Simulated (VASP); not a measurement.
# C in VASP: single point with PBEsol+D3(BJ)

Aim: the single point of C with PBEsol+D3(BJ).

Program: VASP 6.6.1. These are calculated values, not measurements. Logs are shortened: lines on timing, memory, paths and dates and some standing lists are left out, and cuts for length are marked.

## 1. The cell of the first run

The cell holds a slab with vacuum, 4 atoms: a = 2.466 Å, b = 2.466 Å, c = 17.500 Å, α = 90.00°, β = 90.00°, γ = 120.00°.

## 2. Single point, PBEsol+D3(BJ)

Contents of INCAR:

```
SYSTEM = C
ALGO = Normal
DIPOL = 0.5 0.5 0.352
EDIFF = 1E-6
ENCUT = 520
GGA = PS
GGA_COMPAT = .FALSE.
IDIPOL = 3
ISIF = 2
ISMEAR = 0
IVDW = 12
LASPH = .TRUE.
LCHARG = .TRUE.
LDIPOL = .TRUE.
LELF = .TRUE.
LREAL = .FALSE.
LVACPOTAV = .TRUE.
LVHAR = .TRUE.
LWAVE = .FALSE.
NBANDS = 16
NELM = 120
NELMDL = -8
PREC = Accurate
SIGMA = 0.1
```

Contents of KPOINTS:

```
k-points
0
G
  15 15 1
  0 0 0
```

Contents of POSCAR:

```
C
1.0
    2.4657005714      0.0000000000      0.0000000000
   -1.2328502857      2.1353593330      0.0000000000
    0.0000000000      0.0000000000     17.5000000000
C
4
Direct
    0.3333333333      0.6666666667      0.2571428571
    0.6666666667      0.3333333333      0.2571428571
    0.3333333333      0.6666666667      0.4462857143
    0.6666666667      0.3333333333      0.4462857143
```

Potentials or basis: VASP PAW PBE potentials, release 64 (C).

Command:

```sh
$ cat potpaw_PBE.64/C/POTCAR > POTCAR
$ mpirun -np 1 vasp_std > vasp.out
```

OUTCAR:

```text
SYSTEM = C
   EDIFF = 1E-6
   ENCUT = 520
   GGA = PS
   ISIF = 2
   ISMEAR = 0
   IVDW = 12
   LASPH = .TRUE.
   LREAL = .FALSE.
   NELM = 120
   NELMDL = -8
   PREC = Accurate
 IVDW          = 12

 ion  position               nearest neighbor table
   1  0.333  0.667  0.257-   2 1.42   2 1.42   2 1.42
   2  0.667  0.333  0.257-   1 1.42   1 1.42   1 1.42
   3  0.333  0.667  0.446-   4 1.42   4 1.42   4 1.42
   4  0.667  0.333  0.446-   3 1.42   3 1.42   3 1.42

  LATTYP: Found a hexagonal cell.
 ALAT       =     2.4657005714
 C/A-ratio  =     7.0973743540

  Lattice vectors:

 A1 = (   2.4657005714,   0.0000000000,   0.0000000000)
 A2 = (  -1.2328502857,   2.1353593330,   0.0000000000)
 A3 = (   0.0000000000,   0.0000000000,  17.5000000000)

Analysis of symmetry for initial positions (statically):
=====================================================================
 Subroutine PRICEL returns:
 Original cell was already a primitive cell.

 Routine SETGRP: Setting up the symmetry group for a
 hexagonal supercell.

 Subroutine GETGRP returns: Found 24 space group operations
 (whereof 12 operations were pure point group operations)
 out of a pool of 24 trial point group operations.

The static configuration has the point symmetry C_6v.
 The point group associated with its full space group is D_6h.

Analysis of symmetry for dynamics (positions and initial velocities):
=====================================================================
 Subroutine PRICEL returns:
 Original cell was already a primitive cell.

 Routine SETGRP: Setting up the symmetry group for a
 hexagonal supercell.

 Subroutine GETGRP returns: Found 24 space group operations
 (whereof 12 operations were pure point group operations)
 out of a pool of 24 trial point group operations.

The dynamic configuration has the point symmetry C_6v.
 The point group associated with its full space group is D_6h.

 Subroutine INISYM returns: Found 24 space group operations
 (whereof 12 operations are pure point group operations),
 and found     1 'primitive' translations

----------------------------------------------------------------------------------------

                                     Primitive cell

  volume of cell :      92.1402

  direct lattice vectors                    reciprocal lattice vectors
     2.465700571  0.000000000  0.000000000     0.405564249  0.234152628  0.000000000
    -1.232850286  2.135359333  0.000000000     0.000000000  0.468305256  0.000000000
     0.000000000  0.000000000 17.500000000     0.000000000  0.000000000  0.057142857

  length of vectors
[... 97 lines left out ...]
   NELECT =      16.0000    total number of electrons
   NUPDOWN=      -1.0000    fix difference up-down
   EMIN   =  10.00;   EMAX   =-10.00  energy-range for DOS
   EFERMI =   0.00;   METHOD = LEGACY
   ISMEAR =     0;   SIGMA  =   0.10  broadening in eV -4-tet -1-fermi 0-gaus
   EFERMI_NEDOS =   21; number of points for ismear=-14 and -15
   IALGO  =     38    algorithm
   IMIX   =      4    mixing-type and parameters
     AMIX     =   0.40;   BMIX     =  1.00
     AMIX_MAG =   1.60;   BMIX_MAG =  1.00
  volume/ion in A,a.u.               =      23.04       155.45
  Fermi-wavevector in a.u.,A,eV,Ry     =   0.913338  1.725959 11.349803  0.834187
  Thomas-Fermi vector in A             =   2.037838
   LORBIT       =      0    0 simple, 1 ext, 2 COOP (PROOUT), +10 PAW based schemes
   GGA     = PS    functional components
   LHFCALC =     F    Hartree Fock is set to
   AEXX    =    0.0000 exact exchange contribution
   IVDW    =    12    specifies the selected vdW correction
   LEPSILON=     F    determine dielectric tensor
   LRPA    =     F    only Hartree local field effects (RPA)
 non-spin polarized calculation
 Gauss-broadening in eV      SIGMA  =   0.10
  energy-cutoff  :      520.00
  volume of cell :       92.14
 maximum number of plane-waves:      2521
   NGX =  9   NGY =  9   NGZ = 65

 dipolmoment           0.000000      0.000000      0.000216 electrons x Angstroem

 number of electron      15.9999998 magnetization

 dipolmoment           0.000000      0.000000     -0.000001 electrons x Angstroem

 Free energy of the ion-electron system (eV)
  ---------------------------------------------------
  ext. energy  EPLUGINS =         0.00000000
  ---------------------------------------------------
  free energy    TOTEN  =       -38.53709821 eV

  energy without entropy =      -38.53709821  energy(sigma->0) =      -38.53709821

 E-fermi :  -0.9116     XC(G=0):  -4.4577

 val. band max:       -1.2863274931   @ k =   0.3333   0.3333   0.0000
 cond. band min:      -0.5363447504   @ k =   0.3333   0.3333   0.0000
 fundamental gap:      0.7499827427
 Fermi energy:        -0.9116482404

 k-point     1 :       0.0000    0.0000    0.0000
  band No.  band energies     occupation
      1     -20.4789      2.00000
      2     -20.3051      2.00000
      3      -9.0938      2.00000
      4      -8.0128      2.00000
      5      -3.9158      2.00000
      6      -3.9158      2.00000
[... 433 lines left out ...]
      3     -13.6241      2.00000
      4     -13.5207      2.00000
      5      -9.7770      2.00000
      6      -9.7122      2.00000
[... 8 lines left out ...]
     15      10.9581      0.00000
     16      11.2371      0.00000

 [... further k-points ...]

------------------------ aborting loop because EDIFF is reached ----------------------------------------

 Edisp (eV)   -0.30810

 E8    (eV) :    -0.1559

  FORCE on cell =-STRESS in cart. coord.  units (eV):
  Direction    XX          YY          ZZ          XY          YZ          ZX
  --------------------------------------------------------------------------------------
  -------------------------------------------------------------------------------------
  Total      -0.68114    -0.68114     0.33390     0.00000     0.00000     0.00000
  in kB     -11.84393   -11.84393     5.80599     0.00000     0.00000     0.00000
  external pressure =       -5.96 kB  Pullay stress =        0.00 kB

 VOLUME and BASIS-vectors are now :
 -----------------------------------------------------------------------------
  energy-cutoff  :      520.00
  volume of cell :       92.14
      direct lattice vectors                 reciprocal lattice vectors
     2.465700571  0.000000000  0.000000000     0.405564249  0.234152628  0.000000000
    -1.232850286  2.135359333  0.000000000     0.000000000  0.468305256  0.000000000
     0.000000000  0.000000000 17.500000000     0.000000000  0.000000000  0.057142857

 POSITION                                       TOTAL-FORCE (eV/Angst)
 -----------------------------------------------------------------------------------
     -0.00000      1.42357      4.50000         0.000000      0.000000     -0.054276
      1.23285      0.71179      4.50000        -0.000000     -0.000000     -0.054276
     -0.00000      1.42357      7.81000         0.000000      0.000000      0.054276
      1.23285      0.71179      7.81000        -0.000000     -0.000000      0.054276
 -----------------------------------------------------------------------------------
    total drift:                               -0.000000     -0.000000     -0.000030

  FREE ENERGIE OF THE ION-ELECTRON SYSTEM (eV)
  ---------------------------------------------------
  free  energy   TOTEN  =       -38.8451942677 eV

  energy  without entropy=      -38.8451942661  energy(sigma->0) =      -38.84519427

 vacuum level on the upper side and lower side of the slab         3.454         3.454
```

stdout:

```text
POSCAR found type information on POSCAR C
 POSCAR found :  1 types and       4 ions
 scaLAPACK will be used
 -----------------------------------------------------------------------------
[... 23 lines left out ...]
|     Did not find any points to average over, which means that no vacuum     |
|     field-free region was found. Please increase the size of  your cell     |
|     in the dimension of the dipole correction to obtain accurate            |
|     workfunction values.                                                    |
|                                                                             |
 -----------------------------------------------------------------------------
```

Wall time 72 s (1 thread of Intel Xeon (Emerald Rapids), shared host); peak memory 0.2 GiB.

Results:

| Property | Result |
| --- | --- |
| Free energy | -38.8452 eV |
| Largest force | 0.054 eV/Å |
| Dispersion energy per atom | -0.077 eV |

Forces on the atoms (eV/Å):
```
C    0.000  0.000 -0.054
C    0.000  0.000 -0.054
C    0.000  0.000  0.054
C    0.000  0.000  0.054
```

Caveat: the PAW data sets were made with another functional, which shifts forces and pressure a little.
